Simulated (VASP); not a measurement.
**FeSi (zincblende type): relaxation of cell and atoms with r2SCAN**

Crystal: FeSi (zincblende type).

```
CELL_PARAMETERS angstrom
0.00000 2.69736 2.69736
2.69736 0.00000 2.69736
2.69736 2.69736 0.00000
ATOMIC_POSITIONS crystal
Fe 0.00000 0.00000 0.00000
Si 0.25000 0.25000 0.25000
```

```
Program                : VASP 6.6.1
Task                   : relaxation of cell and atoms
Functional             : r2SCAN
Potentials or basis    : VASP PAW PBE potentials, release 64 (Fe, Si)
Cutoff                 : 600 eV
k mesh                 : 12 × 12 × 12
Occupations            : fermi-dirac, width 0.05 eV
Spin                   : collinear spin, ferromagnetic start
Starting moments       : [2.5, 0.0] μB
Dipole correction      : no
Further INCAR settings : ALGO = Normal; EDIFF = 1e-06; IBRION = 2; EDIFFG = -0.005; NSW = 60; ISIF = 3
```

The relaxed volume is 18.88 Å³/atom and the relaxed cell is a = 3.766 Å, b = 3.766 Å, c = 3.766 Å, α = 60.00°, β = 60.00°, γ = 60.00°. The space group after relaxing (to 0.1 Å) is F-43m (No. 216) and the energy gained by relaxing is 5.6 meV/atom. The ionic steps are 3. The pressure after relaxing is 0.0 GPa, the net moment is 2.26 μB per cell and the site moments are Fe +2.51; Si -0.17 μB. The valence electrons inside the program's atomic spheres are Fe 7.16; Si 1.71.

Step by step:
| step | energy change (eV) | largest force (eV/Å) | pressure (GPa) | volume (Å³) |
| --- | --- | --- | --- | --- |
| 1 | 0.0000 | 0.0000 | -2.27 | 39.25 |
| 2 | -0.0112 | 0.0000 | 0.14 | 37.69 |
| 3 | -0.0112 | 0.0000 | -0.01 | 37.77 |

Final structure:
```
CELL_PARAMETERS angstrom
0.00000 2.66289 2.66289
2.66289 0.00000 2.66289
2.66289 2.66289 0.00000
ATOMIC_POSITIONS crystal
Fe 0.00000 0.00000 0.00000
Si 0.25000 0.25000 0.25000
```

Levels at points of the mesh, in eV from the Fermi level:
Spin up:
| k point | band 4 | band 5 | band 6 | band 7 | band 8 | band 9 | band 10 | band 11 |
| --- | --- | --- | --- | --- | --- | --- | --- | --- |
| (0.00, 0.00, 0.00) | -3.82 | -3.47 | -3.47 | 5.11 | 5.11 | 5.11 | 6.97 | 6.97 |
| (0.50, 0.00, 0.00) | -3.86 | -3.09 | -3.09 | -2.31 | 2.96 | 2.96 | 6.78 | 7.71 |
| (0.50, 0.50, 0.00) | -3.03 | -3.03 | -2.72 | -2.13 | 0.24 | 0.24 | 5.01 | 5.23 |
Spin down:
| k point | band 2 | band 3 | band 4 | band 5 | band 6 | band 7 | band 8 | band 9 |
| --- | --- | --- | --- | --- | --- | --- | --- | --- |
| (0.00, 0.00, 0.00) | -2.28 | -2.28 | -2.28 | 0.68 | 0.68 | 5.67 | 5.67 | 5.67 |
| (0.50, 0.00, 0.00) | -4.38 | -1.91 | -1.91 | -0.16 | 0.60 | 0.61 | 3.53 | 3.53 |
| (0.50, 0.50, 0.00) | -4.16 | -1.45 | -1.45 | -1.09 | 0.86 | 0.86 | 0.86 | 1.20 |

Run time: 8.2 min on 1 thread of Intel(R) Xeon(R) Platinum 8488C (Sapphire Rapids), on a shared host, peak memory 0.25 GiB.

Caveat: the PAW data sets were made with another functional, which shifts forces and pressure a little.
